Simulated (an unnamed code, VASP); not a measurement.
**Two plane-wave programs on AlRu5**

INCAR

```
SYSTEM = AlRu5
PREC     = Accurate       ! precision mode
ENCUT    = 600            ! plane-wave cutoff, eV
EDIFF    = 1E-6           ! SCF threshold, eV
ISMEAR   = 0              ! smearing method
SIGMA    = 0.1            ! smearing width, eV
LREAL    = .FALSE.        ! projectors in reciprocal space
LASPH    = .TRUE.         ! aspherical terms in the spheres
NELM     = 80             ! most SCF steps
ALGO     = Fast           ! electronic algorithm
ISIF     = 3              ! what is computed and relaxed
LWAVE    = .FALSE.        ! write WAVECAR
LCHARG   = .FALSE.        ! write CHGCAR
GGA      = PE             ! functional
IBRION   = 2              ! ionic algorithm
NSW      = 100            ! ionic steps
EDIFFG   = -0.01          ! ionic threshold
```

File KPOINTS:

```
Automatic mesh
0
G
  12 12 4
  0 0 0
```

POSCAR

```
AlRu5
1.0
    2.7563183670      0.0000000000      0.0000000000
   -1.3781591835      2.3870417267      0.0000000000
    0.0000000000      0.0000000000     12.6323957926
Al Ru
1 5
Direct
    0.0000000000      0.0000000000      0.0000000000
    0.3333333333      0.6666666667      0.1654721582
    0.0000000000      0.0000000000      0.3325971088
    0.3333333333      0.6666666667      0.5000000000
    0.3333333333      0.6666666667      0.8345278418
    0.0000000000      0.0000000000      0.6674028912
```

Input for the unnamed code:

```yaml
crystal:
  lattice:
    - [2.756318367, 0.0, 0.0]
    - [-1.3781591835, 2.3870417267, 0.0]
    - [0.0, 0.0, 12.6323957926]
  atoms:
    - { symbol: Al, position: [0.0, 0.0, 0.0] }
    - { symbol: Ru, position: [0.3333333333, 0.6666666667, 0.1654721582] }
    - { symbol: Ru, position: [0.0, 0.0, 0.3325971088] }
    - { symbol: Ru, position: [0.3333333333, 0.6666666667, 0.5] }
    - { symbol: Ru, position: [0.3333333333, 0.6666666667, 0.8345278418] }
    - { symbol: Ru, position: [0.0, 0.0, 0.6674028912] }
basis:
  ecutwfc: 420
kpoints:
  mp_grid: { grid: [12, 12, 4] }
hamiltonian:
  xc: pbe
scf:
  occupations: { method: gaussian, width: 0.1 }
output:
  forces: true
  stress: true
  eigenvalues: true
relax:
  adjacent_minimum: "off"
  f_tol: 0.01
  max_steps: 80
  cell: { stress_tol: 0.05 }
```

Alike in both runs: task relaxation of cell and atoms; functional PBE; k mesh 12 × 12 × 4; occupations gaussian, width 0.1 eV; no spin polarisation.

```csv
,VASP,unnamed code
version,VASP 6.6.1,unnamed code
potentials or method,"VASP PAW PBE potentials, release 64 (Al, Ru_pv)","scalar-relativistic, plane waves, PAW"
plane-wave cutoff (eV),600,420
valence electrons in the cell,73,83
```

The unnamed code gave:

```
gap on the k mesh at the Fermi level, each at its own relaxed structure (eV)  : none
relaxed volume (Å³/atom)                                                      : 13.84
relaxed length of the cell vector where the two differ most in proportion (Å) : 2.750
```

Q: Which values does VASP return?

A: gap on the k mesh at the Fermi level, each at its own relaxed structure (eV): none; relaxed volume (Å³/atom): 13.83; relaxed length of the cell vector where the two differ most in proportion (Å): 2.750.

A gap of «none» marks a metal or a gap that the smearing closes. VASP's potentials hold 73 valence electrons a cell and the unnamed code's 83, so a difference there can come from the potentials and not from the codes.

Time and hardware:

- unnamed code: 35 s of wall time on 1 thread of an Intel Xeon 6975P-C (Granite Rapids), started by `dft run input.yaml --threads 1 --pin off --max-ram 2560MiB --backend cpu --events-out ev --progress --plain --runs-dir out`.

Each time is that of a single run on a host shared with other jobs, which can slow it. The unnamed code's time covers its whole relaxation, of 4 steps. The unnamed code was a development build. These times show the scale of the cost.
